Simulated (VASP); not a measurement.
A run of VASP 6.6.1 is set up as follows.

INCAR

```
ALGO = Normal ; EDIFF = 1E-8
ENCUT = 600 ; GGA = PE
IBRION = 6 ; ISIF = 3
ISMEAR = -1 ; LASPH = T
LCHARG = T ; LREAL = F
LWAVE = F ; NELM = 80
NFREE = 2 ; NSW = 1
POTIM = 0.015 ; PREC = Accurate
SIGMA = 0.05
```

The input KPOINTS:

```
k-points
0
Gamma
  7 7 6
```

File POSCAR:

```
HfB2
1.0
    3.1400000000      0.0000000000      0.0000000000
   -1.5700000000      2.7193197679      0.0000000000
    0.0000000000      0.0000000000      3.4800000000
Hf B
1 2
Direct
    0.0000000000      0.0000000000      0.0000000000
    0.6666666667      0.3333333333      0.5000000000
    0.3333333333      0.6666666667      0.5000000000
```

Potentials or basis: VASP PAW PBE potentials, release 64 (Hf_pv, B).

Command:

```console
$ cat potpaw_PBE.64/Hf_pv/POTCAR potpaw_PBE.64/B/POTCAR > POTCAR
$ mpirun -np 1 vasp_std > vasp.out
```

Problem. Predict the Voigt bulk modulus.

Solution. 258 GPa.

Problem. Predict the highest phonon frequency at Γ.

Solution. 789 cm⁻¹.

Clamped-ion elastic tensor (GPa):
```
610  63 130   0   0   0
 63 610 130   0   0   0
130 130 452   0   0   0
  0   0   0 266   0   0
  0   0   0   0 266   0
  0   0   0   0   0 273
```

Pressure term: the cell is under a pressure of 1.0 GPa, the mean of the first three numbers on the first "in kB" line of OUTCAR. With IBRION = 6, VASP's tables follow a convention in which the nine constants of the upper-left block (C11, C12, …, C33) lack the cell's pressure, while stability, moduli and sound speeds follow from the slopes of stress against strain, which include it. So 1.0 GPa was added to those nine, and the others, such as C44, are unchanged. That makes C11 607 GPa in place of 606, and the Voigt bulk modulus 258 GPa in place of 257.

Timing: the PBE elastic-constant run behind this (3 atoms in its input) took 5.2 min (wall time) on one MPI rank of Intel Xeon Platinum 8488C (Sapphire Rapids). The host was shared with other jobs, which can slow a run.
